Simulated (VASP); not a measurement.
RbCl:

```
Rb Cl
1.0
     0.00000    3.27400    3.27400
     3.27400    0.00000    3.27400
     3.27400    3.27400    0.00000
Rb Cl
1 1
Direct
  0.00000 0.00000 0.00000
  0.50000 0.50000 0.50000
```

```yaml
Program: VASP 6.6.1
Task: relaxation of cell and atoms
Functional: LDA
Potentials_or_basis: VASP PAW LDA potentials, release 64 (Rb_sv, Cl)
Cutoff: 500 eV
k_mesh: 6 × 6 × 6
Occupations: gaussian, width 0.02 eV
Spin: no spin polarisation
```

At the start: pressure -1.4 GPa; volume 35.09 Å³/atom.

Question: Where does the relaxation end?

Answer: Over 4 steps the energy falls by 12.2 meV/atom and the volume is 32.50 Å³/atom (-7.4 %); space group Fm-3m (No. 225, to 0.1 Å) before and after.

Step by step:
| step | energy change (eV) | largest force (eV/Å) | pressure (GPa) | volume (Å³) |
| --- | --- | --- | --- | --- |
| 1 | 0.0000 | 0.0000 | -1.39 | 70.19 |
| 2 | -0.0198 | 0.0000 | -0.66 | 67.14 |
| 3 | -0.0244 | 0.0000 | -0.04 | 65.12 |
| 4 | -0.0244 | 0.0000 | 0.00 | 64.99 |

Final structure:
```cif
data_structure
_symmetry_space_group_name_H-M 'P 1'
_symmetry_Int_Tables_number 1
_cell_length_a 4.5130
_cell_length_b 4.5130
_cell_length_c 4.5130
_cell_angle_alpha 60.000
_cell_angle_beta 60.000
_cell_angle_gamma 60.000
_cell_volume 64.99
loop_
_atom_site_label
_atom_site_type_symbol
_atom_site_fract_x
_atom_site_fract_y
_atom_site_fract_z
_atom_site_occupancy
Rb1 Rb 0.00000 0.00000 0.00000 1
Cl1 Cl 0.50000 0.50000 0.50000 1
```

The LDA cell relaxation behind this (2 atoms in its input) took 92 s of wall time on one MPI rank of Intel Xeon 8259CL. The command was `mpirun -np 1 vasp_std > vasp.out`. The host was shared with other jobs, which can slow a run.
